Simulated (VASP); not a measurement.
# ScBiSb (P1) in VASP: single point with PBE

Aim: the single point of ScBiSb with PBE.

All numbers are computed with VASP 6.6.1; they aren't measurements. Logs are shortened: lines on timing, memory, paths and dates and some standing lists are left out, and cuts for length are marked.

## 1. The cell of the first run

The typed cell holds 6 atoms: a = 4.011 Å, b = 4.161 Å, c = 8.905 Å, α = 91.15°, β = 90.43°, γ = 89.19°.

## 2. Single point, PBE

Contents of INCAR:

```
SYSTEM = ScBiSb
PREC = Accurate
ENCUT = 400
EDIFF = 1E-6
ISMEAR = 0
SIGMA = 0.1
LREAL = .FALSE.
LASPH = .TRUE.
NELM = 120
ALGO = Normal
ISIF = 2
LWAVE = .FALSE.
LCHARG = .TRUE.
GGA = PE
LELF = .TRUE.
LVHAR = .TRUE.
NBANDS = 40
GGA_COMPAT = .FALSE.
```

Contents of KPOINTS:

```
regular mesh
0
G
  4 4 2
  0 0 0
```

Contents of POSCAR:

```
ScBiSb
1.0
    4.0109630000      0.0287690000     -0.0148430000
    0.0287690000      4.1606610000     -0.0409110000
   -0.0329300000     -0.0907660000      8.9044600000
Sc Bi Sb
2 2 2
Direct
    0.2664805541      0.3000335904      0.3133710573
    0.7756493874      0.6916187205      0.6928992637
    0.7488724727      0.2592837014      0.0064109524
    0.2790259343      0.7890232732      0.9957215051
    0.2356002732      0.2052498906      0.6149350992
    0.7897114622      0.8053783389      0.3927842363
```

Potentials or basis: VASP PAW PBE potentials, release 64 (Sc_sv, Bi_d, Sb).

Run with:

```bash
$ cat potpaw_PBE.64/Sc_sv/POTCAR potpaw_PBE.64/Bi_d/POTCAR potpaw_PBE.64/Sb/POTCAR > POTCAR
$ mpirun -np 1 vasp_std > vasp.out
```

OUTCAR:

```text
SYSTEM = ScBiSb
   PREC = Accurate
   ENCUT = 400
   EDIFF = 1E-6
   ISMEAR = 0
   LREAL = .FALSE.
   LASPH = .TRUE.
   NELM = 120
   ISIF = 2
   GGA = PE

 ion  position               nearest neighbor table
   1  0.266  0.300  0.313-   5 2.73   6 2.90   6 2.93   6 3.01   6 3.06   3 3.36   3 3.42   4 3.50
                             4 3.52
   2  0.776  0.692  0.693-   6 2.72   5 2.80   5 2.94   5 3.05   5 3.11   3 3.35   4 3.38   4 3.38
                             3 3.62
   3  0.749  0.259  0.006-   4 2.74   4 2.87   4 2.88   4 3.09   2 3.35   1 3.36   1 3.42   2 3.62

   4  0.279  0.789  0.996-   3 2.74   3 2.87   3 2.88   3 3.09   2 3.38   2 3.38   1 3.50   1 3.52
                             5 3.84
   5  0.236  0.205  0.615-   1 2.73   2 2.80   2 2.94   2 3.05   2 3.11   6 3.13   6 3.38   6 3.66
                             4 3.84
   6  0.790  0.805  0.393-   2 2.72   1 2.90   1 2.93   1 3.01   1 3.06   5 3.13   5 3.38   5 3.66

  LATTYP: Found a triclinic cell.
 ALAT       =     4.1609615862
 B/A-ratio  =     2.8997431822
 C/A-ratio  =     0.9639823759
 COS(alpha) =     0.0042261578
 COS(beta)  =     0.0141220252
 COS(gamma) =     0.6749192336

  Lattice vectors:

 A1 = (   0.0287690000,   4.1606610000,  -0.0409110000)
 A2 = (   0.0246080000,   8.2305560000,   8.8226380000)
 A3 = (   4.0109630000,   0.0287690000,  -0.0148430000)

Analysis of symmetry for initial positions (statically):
=====================================================================
 Subroutine PRICEL returns:
 Original cell was already a primitive cell.

 Routine SETGRP: Setting up the symmetry group for a
 triclinic supercell.

 Subroutine GETGRP returns: Found  1 space group operations
 (whereof  1 operations were pure point group operations)
 out of a pool of  2 trial point group operations.

The static configuration has the point symmetry C_1 .

Analysis of symmetry for dynamics (positions and initial velocities):
=====================================================================
 Subroutine PRICEL returns:
 Original cell was already a primitive cell.

 Routine SETGRP: Setting up the symmetry group for a
 triclinic supercell.

 Subroutine GETGRP returns: Found  1 space group operations
 (whereof  1 operations were pure point group operations)
 out of a pool of  2 trial point group operations.

The dynamic configuration has the point symmetry C_1 .

 Subroutine INISYM returns: Found  1 space group operations
 (whereof  1 operations are pure point group operations),
 and found     1 'primitive' translations

----------------------------------------------------------------------------------------

                                     Primitive cell

  volume of cell :     148.5757

  direct lattice vectors                    reciprocal lattice vectors
     4.010963000  0.028769000 -0.014843000     0.249332335 -0.001715120  0.000904585
     0.028769000  4.160661000 -0.040911000    -0.001715120  0.240382316  0.002443951
    -0.032930000 -0.090766000  8.904460000     0.000407736  0.001101563  0.112316009

  length of vectors
     4.011093636  4.160961586  8.904983478     0.249339875  0.240400858  0.112322151

  position of ions in fractional coordinates (direct lattice)
     0.266480554  0.300033590  0.313371057
     0.775649387  0.691618721  0.692899264
     0.748872473  0.259283701  0.006410952
     0.279025934  0.789023273  0.995721505
     0.235600273  0.205249891  0.614935099
     0.789711462  0.805378339  0.392784236

  ion indices of the primitive-cell ions
   primitive index   ion index
                 1           1
                 2           2
                 3           3
                 4           4
                 5           5
                 6           6

----------------------------------------------------------------------------------------

 KPOINTS: regular mesh

Automatic generation of k-mesh.
 Grid dimensions read from file:
 generate k-points for:    4    4    2

 Generating k-lattice:

  Cartesian coordinates                     Fractional coordinates (reciprocal lattice)
     0.062333084 -0.000428780  0.000226146     0.250000000  0.000000000  0.000000000
    -0.000428780  0.060095579  0.000610988     0.000000000  0.250000000 -0.000000000
     0.000203868  0.000550781  0.056158005    -0.000000000  0.000000000  0.500000000

  Length of vectors
     0.062334969  0.060100214  0.056161076

  Shift w.r.t. Gamma in fractional coordinates (k-lattice)
     0.000000000  0.000000000  0.000000000

 Subroutine IBZKPT returns following result:
 ===========================================

 Found     20 irreducible k-points:

 Following reciprocal coordinates:
            Coordinates               Weight
  0.000000  0.000000  0.000000      1.000000
  0.250000  0.000000  0.000000      2.000000
  0.500000  0.000000  0.000000      1.000000
  0.000000  0.250000  0.000000      2.000000
  0.250000  0.250000  0.000000      2.000000
  0.500000  0.250000  0.000000      2.000000
[... 12 lines left out ...]
  0.250000  0.500000  0.500000      2.000000
  0.500000  0.500000  0.500000      1.000000
   k-points           NKPTS =     20   k-points in BZ     NKDIM =     20   number of bands    NBANDS=     40
   number of dos      NEDOS =    301   number of ions     NIONS =      6
   total plane-waves  NPLWV =  47040
   dimension x,y,z NGX =    28 NGY =   28 NGZ =   60
   dimension x,y,z NGXF=    56 NGYF=   56 NGZF=  120
   ions per type =               2   2   2
   NGX,Y,Z   is equivalent  to a cutoff of  11.61, 11.19, 11.20 a.u.
   NGXF,Y,Z  is equivalent  to a cutoff of  23.21, 22.37, 22.40 a.u.
 SYSTEM =  ScBiSb
   PREC   = accura    normal or accurate (medium, high low for compatibility)
   ISTART =      0    job   : 0-new  1-cont  2-samecut
   ICHARG =      2    charge: 1-file 2-atom 10-const
   ISPIN  =      1    spin polarized calculation?
   LNONCOLLINEAR =      F non collinear calculations
   LSORBIT =      F    spin-orbit coupling
   LASPH  =      T    aspherical Exc in radial PAW
   ENCUT  =  400.0 eV  29.40 Ry    5.42 a.u.   6.54  6.79 14.52*2*pi/ulx,y,z
   NELM   =    120;   NELMIN=  2; NELMDL= -5     # of ELM steps
   EDIFF  = 0.1E-05   stopping-criterion for ELM
   LREAL  =      F    real-space projection
   EDIFFG = 0.1E-04   stopping-criterion for IOM
   NSW    =      0    number of steps for IOM
   IBRION =     -1    ionic relax: 0-MD 1-quasi-New 2-CG
   NFREE  =      0    steps in history (QN), initial steepest desc. (CG)
   ISIF   =      2    stress and relaxation
   ISYM   =      2    0-nonsym 1-usesym 2-fastsym
   POTIM  = 0.5000    time-step for ionic-motion
   TEBEG  =    0.0;   TEEND  =   0.0 temperature during run
   PSTRESS=    0.0 pullay stress
   NELECT =      62.0000    total number of electrons
   NUPDOWN=      -1.0000    fix difference up-down
   EMIN   =  10.00;   EMAX   =-10.00  energy-range for DOS
   EFERMI =   0.00;   METHOD = LEGACY
   ISMEAR =     0;   SIGMA  =   0.10  broadening in eV -4-tet -1-fermi 0-gaus
   EFERMI_NEDOS =   21; number of points for ismear=-14 and -15
   IALGO  =     38    algorithm
   IMIX   =      4    mixing-type and parameters
     AMIX     =   0.40;   BMIX     =  1.00
     AMIX_MAG =   1.60;   BMIX_MAG =  1.00
  volume/ion in A,a.u.               =      24.76       167.11
  Fermi-wavevector in a.u.,A,eV,Ry     =   1.223365  2.311825 20.362785  1.496622
  Thomas-Fermi vector in A             =   2.358479
   LORBIT       =      0    0 simple, 1 ext, 2 COOP (PROOUT), +10 PAW based schemes
   GGA     = PE    functional components
   LHFCALC =     F    Hartree Fock is set to
   AEXX    =    0.0000 exact exchange contribution
   IVDW    =     0    specifies the selected vdW correction
   LEPSILON=     F    determine dielectric tensor
   LRPA    =     F    only Hartree local field effects (RPA)
 non-spin polarized calculation
 Gauss-broadening in eV      SIGMA  =   0.10
  energy-cutoff  :      400.00
  volume of cell :      148.58
 maximum number of plane-waves:      2718
 NGX is ok and might be reduce to    28
   NGX = 13   NGY = 13   NGZ = 29

 number of electron      62.0000008 magnetization

 Free energy of the ion-electron system (eV)
  ---------------------------------------------------
  ext. energy  EPLUGINS =         0.00000000
  ---------------------------------------------------
  free energy    TOTEN  =       -29.62166355 eV

  energy without entropy =      -29.59911662  energy(sigma->0) =      -29.61039008

 E-fermi :   7.7653     XC(G=0): -10.5185

 val. band max:        7.7586541142   @ k =   0.5000   0.5000   0.0000
 cond. band min:       7.8155430980   @ k =   0.2500   0.2500   0.5000
 fundamental gap:      0.0568889839
 Fermi energy:         7.7653040419

 k-point     1 :       0.0000    0.0000    0.0000
  band No.  band energies     occupation
      1     -41.8276      2.00000
      2     -41.8006      2.00000
      3     -20.5455      2.00000
      4     -20.5167      2.00000
      5     -20.4662      2.00000
      6     -20.4491      2.00000
[... 32 lines left out ...]
     39      10.1504      0.00000
     40      10.2485      0.00000

 k-point     2 :       0.2500    0.0000    0.0000
  band No.  band energies     occupation
      1     -41.8268      2.00000
      2     -41.7998      2.00000
      3     -20.5427      2.00000
      4     -20.5175      2.00000
      5     -20.4736      2.00000
      6     -20.4540      2.00000
[... 32 lines left out ...]
     39      10.7341      0.00000
     40      10.9417      0.00000

 k-point     3 :       0.5000    0.0000    0.0000
  band No.  band energies     occupation
      1     -41.8261      2.00000
      2     -41.7991      2.00000
      3     -20.5399      2.00000
      4     -20.5190      2.00000
      5     -20.4859      2.00000
      6     -20.4653      2.00000
[... 681 lines left out ...]
  band No.  band energies     occupation
      1     -41.8260      2.00000
      2     -41.7989      2.00000
      3     -20.5437      2.00000
      4     -20.5212      2.00000
      5     -20.4804      2.00000
      6     -20.4620      2.00000
[... 32 lines left out ...]
     39      11.2004      0.00000
     40      11.3079      0.00000

 k-point    20 :       0.5000    0.5000    0.5000
  band No.  band energies     occupation
      1     -41.8252      2.00000
      2     -41.7981      2.00000
      3     -20.5406      2.00000
      4     -20.5218      2.00000
      5     -20.4841      2.00000
      6     -20.4695      2.00000
[... 32 lines left out ...]
     39      10.4595      0.00000
     40      10.4861      0.00000

------------------------ aborting loop because EDIFF is reached ----------------------------------------

  FORCE on cell =-STRESS in cart. coord.  units (eV):
  Direction    XX          YY          ZZ          XY          YZ          ZX
  --------------------------------------------------------------------------------------
  -------------------------------------------------------------------------------------
  Total       12.1155468     12.7384877      7.1791134     -1.0681938     -1.5320562     -1.2556477
  in kB      130.6489184    137.3664485     77.4165135    -11.5189491    -16.5210447    -13.5403727
  external PRESSURE =     115.1439602 kB  Pullay stress =       0.0000000 kB

 VOLUME and BASIS-vectors are now :
 -----------------------------------------------------------------------------
  energy-cutoff  :      400.00
  volume of cell :      148.58
      direct lattice vectors                 reciprocal lattice vectors
     4.010963000  0.028769000 -0.014843000     0.249332335 -0.001715120  0.000904585
     0.028769000  4.160661000 -0.040911000    -0.001715120  0.240382316  0.002443951
    -0.032930000 -0.090766000  8.904460000     0.000407736  0.001101563  0.112316009

 POSITION                                       TOTAL-FORCE (eV/Angst)
 -----------------------------------------------------------------------------------
      1.06716      1.22756      2.77417         0.363593      0.009968     -1.642061
      3.10818      2.83701      6.13009        -0.757474      0.541209      1.637990
      3.01095      1.09975      0.03536         0.962770      0.923601      0.147081
      1.10907      3.20051      8.82994        -0.926248     -1.037180     -0.005987
      0.93064      0.80494      5.46377         0.591423     -0.718837      1.230764
      3.17774      3.33797      3.45286        -0.234065      0.281239     -1.367786
 -----------------------------------------------------------------------------------
    total drift:                                0.000833     -0.000045     -0.000066

  FREE ENERGIE OF THE ION-ELECTRON SYSTEM (eV)
  ---------------------------------------------------
  free  energy   TOTEN  =       -29.6216635473 eV

  energy  without entropy=      -29.5991166182  energy(sigma->0) =      -29.61039008
```

Run time: 85 s. Hardware: 1 thread of Intel Xeon 8481C, shared host; peak memory 0.24 GiB.

What came out:

- Free energy: -29.6217 eV
- Pressure: 11.5 GPa
- Largest force: 1.884 eV/Å
- Band gap on the k mesh: zero (bands 31 and 32 overlap by 0.98 eV)

Forces in eV/Å, atoms in the order of the input:
```
Sc   0.364  0.010 -1.642
Sc  -0.757  0.541  1.638
Bi   0.963  0.924  0.147
Bi  -0.926 -1.037 -0.006
Sb   0.591 -0.719  1.231
Sb  -0.234  0.281 -1.368
```

Stress tensor (GPa, compression positive):
```
13.06 -1.15 -1.35
-1.15 13.74 -1.65
-1.35 -1.65  7.74
```

Caveat: the k points lie up to 0.39 Å⁻¹ apart, too coarse for converged energies and pressures of a metal; spin-orbit coupling is left out, which moves the levels of the heavy elements; forces of over 1 eV/Å act on the atoms, so gaps and moduli don't describe the material at rest.

The gap in the log of VASP goes by the Fermi energy; the results here count the filled bands.